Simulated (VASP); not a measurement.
Set up this calculation in VASP 6.6.1, as the native input.

- Task: single point
- Functional: PBE
- Potentials or basis: VASP PAW PBE potentials, release 64 (Si, O)
- Cutoff: 600 eV
- k mesh: 1 × 1 × 1
- Occupations: gaussian, width 0.01 eV
- Spin: no spin polarisation
- Dipole correction: no
- Further INCAR settings: ALGO = Normal; EDIFF = 1e-06; NBANDS = 82

The structure of SiO2 lies in POSCAR:

```
SiO2
1.0
    0.0000000000      5.0813926245      7.0944097522
    5.0813926245      0.0000000000      7.0944097522
    5.0813926245      5.0813926245      0.0000000000
Si O
8 16
Direct
    0.2500000000      0.2500000000      0.4557662946
    0.7500000000      0.7500000000      0.9557662946
    0.0807662946      0.6692337054      0.1250000000
    0.5807662946      0.1692337054      0.6250000000
    0.4192337054      0.8307662946      0.3750000000
    0.9192337054      0.3307662946      0.8750000000
    0.0000000000      0.0000000000      0.2942337054
    0.5000000000      0.5000000000      0.7942337054
    0.0892867349      0.2360795005      0.6696805068
    0.5892867349      0.7360795005      0.1696805068
    0.4860795005      0.3392867349      0.7549532578
    0.9860795005      0.8392867349      0.2549532578
    0.4107132651      0.2639204995      0.4950467422
    0.9107132651      0.7639204995      0.9950467422
    0.2053194932      0.8700467422      0.3889204995
    0.7053194932      0.3700467422      0.8889204995
    0.0139204995      0.1607132651      0.0803194932
    0.5139204995      0.6607132651      0.5803194932
    0.3799532578      0.0446805068      0.3610795005
    0.8799532578      0.5446805068      0.8610795005
    0.2946805068      0.6299532578      0.9642867349
    0.7946805068      0.1299532578      0.4642867349
    0.1200467422      0.4553194932      0.2857132651
    0.6200467422      0.9553194932      0.7857132651
```

One way to write it, as run:

INCAR

```
SYSTEM = SiO2
PREC = Accurate
ENCUT = 600
EDIFF = 1E-6
ISMEAR = 0
SIGMA = 0.01
LREAL = .False.
LASPH = .True.
NELM = 120
ALGO = Normal
ISIF = 2
LWAVE = .False.
LCHARG = .False.
GGA = PE
NBANDS = 82
GGA_COMPAT = .False.
```

KPOINTS

```
Automatic mesh
0
Gamma
  1 1 1
  0 0 0
```

Potentials or basis: VASP PAW PBE potentials, release 64 (Si, O).

The run is started by

```console
$ cat potpaw_PBE.64/Si/POTCAR potpaw_PBE.64/O/POTCAR > POTCAR
$ mpirun -np 1 vasp_gam > vasp.out
```

Results of the run:

The pressure is -0.1 GPa and the largest force is 0.032 eV/Å.

Caveat: the k points lie up to 0.98 Å⁻¹ apart, too coarse for converged energies, forces and pressures.

Run time: 2.4 min on 1 thread of Intel Xeon 8259CL, with other jobs on the host, peak memory 0.57 GiB.
